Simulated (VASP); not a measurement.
**Zr7O16 (a cell with a defect): single point with PBE**

The system is Zr7O16 (a cell with a defect).

```
Zr O
1.0
    -3.62081    3.62081    5.28417
     3.62081   -3.62081    5.28417
     3.62081    3.62081   -5.28417
Zr O
7 16
Direct
  0.93920 0.97222 0.94945
  0.99219 0.47106 0.44656
  0.50512 0.97474 0.44755
  0.43546 0.45082 0.92671
  0.98418 0.98368 0.43073
  0.98107 0.45138 0.96375
  0.44509 0.91903 0.90902
  0.52115 0.13655 0.29004
  0.35772 0.57939 0.71034
  0.87314 0.07473 0.68648
  0.07469 0.71275 0.39347
  0.06637 0.36603 0.69584
  0.22291 0.07867 0.39300
  0.69706 0.51498 0.29226
  0.59376 0.90551 0.72245
  0.31132 0.14224 0.83388
  0.31353 0.64827 0.18288
  0.81877 0.11444 0.20447
  0.87777 0.71465 0.97076
  0.06694 0.31425 0.17159
  0.11818 0.80770 0.82075
  0.65209 0.33236 0.83391
  0.62933 0.81935 0.20069
```

```
Program             : VASP 6.6.1
Task                : single point
Functional          : PBE
Potentials or basis : VASP PAW PBE potentials, release 64 (Zr_sv, O)
Cutoff              : 520 eV
k mesh              : 1 × 1 × 1
Occupations         : fermi-dirac, width 0.01 eV
Spin                : collinear spin
Starting moments    : [0.0, 0.0, -0.01, 0.0, 0.0, 0.0, -0.01, 0.5, 0.01, 0.0, 0.0, 0.0, 0.03, 0.16, 0.0, 0.02, 0.0, 0.03, 0.02, 0.01, 0.01, 0.0, 0.25] μB
Fixed moment        : 1 μB
```

```
Largest force                                         : 0.044 eV/Å
Net moment                                            : 1.00 μB per cell
Site moments                                          : Zr -0.00, -0.01 (each value once); O +0.42, +0.01, +0.00, +0.02, +0.14, +0.03, +0.21 (each value once) μB
Valence electrons inside the program's atomic spheres : Zr 9.81, 9.79, 9.76, 9.73, 9.75 (each value once); O 4.97, 5.12, 5.11, 5.09, 5.13, 5.07, 5.05, 5.10, 5.08 (each value once)
```

Forces in eV/Å, atoms in the order of the input:
```
Zr  -0.017  0.001 -0.010
Zr  -0.006  0.037  0.003
Zr   0.013  0.021 -0.016
Zr   0.020  0.009 -0.005
Zr   0.017 -0.020 -0.009
Zr  -0.004 -0.006  0.015
Zr  -0.007 -0.003  0.024
O    0.021  0.001  0.012
O   -0.022 -0.008 -0.009
O    0.005  0.008  0.001
O   -0.025  0.023 -0.015
O    0.012  0.001 -0.006
O    0.001 -0.006  0.026
O    0.018 -0.039 -0.010
O   -0.001 -0.023  0.004
O    0.004 -0.015 -0.004
O   -0.012 -0.006 -0.007
O    0.006 -0.010  0.004
O    0.003  0.006 -0.020
O    0.018  0.012  0.015
O   -0.028  0.013  0.006
O   -0.019  0.009  0.011
O    0.001 -0.005 -0.012
```

Run time: 4.4 min on 1 thread of Intel Xeon 8481C, on a shared host, peak memory 0.53 GiB.

Caveat: the k points lie up to 1.05 Å⁻¹ apart, too coarse for converged energies, forces and pressures; the cell carries a net charge on a neutralising background, which shifts energy and pressure; the total moment is fixed, so each spin has its own Fermi level and the state may be an excited one.
